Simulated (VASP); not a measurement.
Set up this calculation in VASP 6.6.1, as the native input.

| Item | Value |
| --- | --- |
| Task | single point |
| Functional | PBE |
| Potentials or basis | VASP PAW PBE potentials, release 64 (Al, C) |
| Cutoff | 600 eV |
| k mesh | 5 × 5 × 5 |
| Occupations | gaussian, width 0.2 eV |
| Spin | no spin polarisation |
| Dipole correction | no |
| Further INCAR settings | ALGO = Normal; EDIFF = 1e-06; NBANDS = 20 |

The structure of AlC lies in POSCAR:

```
AlC
1.0
   -2.2744980150      2.2744980150      3.3715920138
    2.2744980150     -2.2744980150      3.3715920138
    2.2744980150      2.2744980150     -3.3715920138
Al C
3 3
Direct
    0.7500000000      0.2500000000      0.5000000000
    0.2500000000      0.7500000000      0.5000000000
    0.0000000000      0.0000000000      0.0000000000
    0.3009041620      0.3009041620      0.0000000000
    0.6990958380      0.6990958380      0.0000000000
    0.5000000000      0.5000000000      0.0000000000
```

The cell was generated, and may not be a known phase.

These files were run (other wordings do the same):

INCAR

```
PREC = Accurate
ENCUT = 600
EDIFF = 1E-6
ISMEAR = 0
SIGMA = 0.2
LREAL = F
LASPH = T
NELM = 120
ALGO = Normal
ISIF = 2
LWAVE = F
LCHARG = F
GGA = PE
NBANDS = 20
GGA_COMPAT = F
```

KPOINTS

```
Automatic mesh
0
Gamma
  5 5 5
```

Potentials or basis: VASP PAW PBE potentials, release 64 (Al, C).

Launch:

```bash
$ cat potpaw_PBE.64/Al/POTCAR potpaw_PBE.64/C/POTCAR > POTCAR
$ mpirun -np 1 vasp_std > vasp.out
```

It gave:

```json
{"Pressure": "-0.5 GPa", "Largest force": "0.022 eV/Å", "Band gap on the k mesh": "zero (an odd number of electrons rules out a gap without spin polarisation)"}
```

Caveat: an odd number of electrons without spin polarisation forces a metal; a magnetic or distorted state may lie lower.

Run time: 42 s on 1 thread of Intel Xeon 8481C, with other jobs on the host, peak memory 0.23 GiB.
